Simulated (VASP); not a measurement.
Set up this calculation in VASP 6.6.1, as the native input.

- Task: single point
- Functional: PBEsol
- Potentials or basis: VASP PAW PBE potentials, release 64 (In_d, O)
- Cutoff: 520 eV
- k mesh: 12 × 12 × 4
- Occupations: gaussian, width 0.05 eV
- Spin: no spin polarisation
- Dipole correction: no
- Further INCAR settings: ALGO = Normal; EDIFF = 1e-06; NBANDS = 27

The structure of InO lies in POSCAR:

```
InO
1.0
    3.5293515520      0.0000000000      0.0000000000
   -1.7646757760      3.0565081029      0.0000000000
    0.0000000000      0.0000000000     14.7963458030
In O
2 2
Direct
    0.6666666700      0.3333333300      0.5773675413
    0.6666666700      0.3333333300      0.4226324587
    0.0000000000      0.0000000000      0.6355771157
    0.0000000000      0.0000000000      0.3644228843
```

This cell differs from its parent crystal: strained and its atoms moved.

One way to write it, as run:

INCAR

```
PREC = Accurate ; ENCUT = 520
EDIFF = 1E-6 ; ISMEAR = 0
SIGMA = 0.05 ; LREAL = False
LASPH = True ; NELM = 100
ALGO = Normal ; ISIF = 2
LWAVE = False ; LCHARG = False
GGA = PS ; NBANDS = 27
```

KPOINTS

```
Automatic mesh
0
Gamma
  12 12 4
```

Potentials or basis: VASP PAW PBE potentials, release 64 (In_d, O).

Launch:

```sh
$ cat potpaw_PBE.64/In_d/POTCAR potpaw_PBE.64/O/POTCAR > POTCAR
$ mpirun -np 1 vasp_std > vasp.out
```

It gave:

The largest force is 7.313 eV/Å and the band gap on the k mesh is 0.96 eV (least direct gap 1.24 eV).

Caveat: the cell differs from its parent crystal (strained and its atoms moved); there is no dipole correction, which matters where the two faces differ; the PAW data sets were made with another functional, which shifts forces and pressure a little; spin-orbit coupling is left out, which moves the levels of the heavy elements.

Run time: 2.4 min on 1 thread of Intel(R) Xeon(R) 6975P-C (Granite Rapids), with other jobs on the host, peak memory 0.4 GiB.
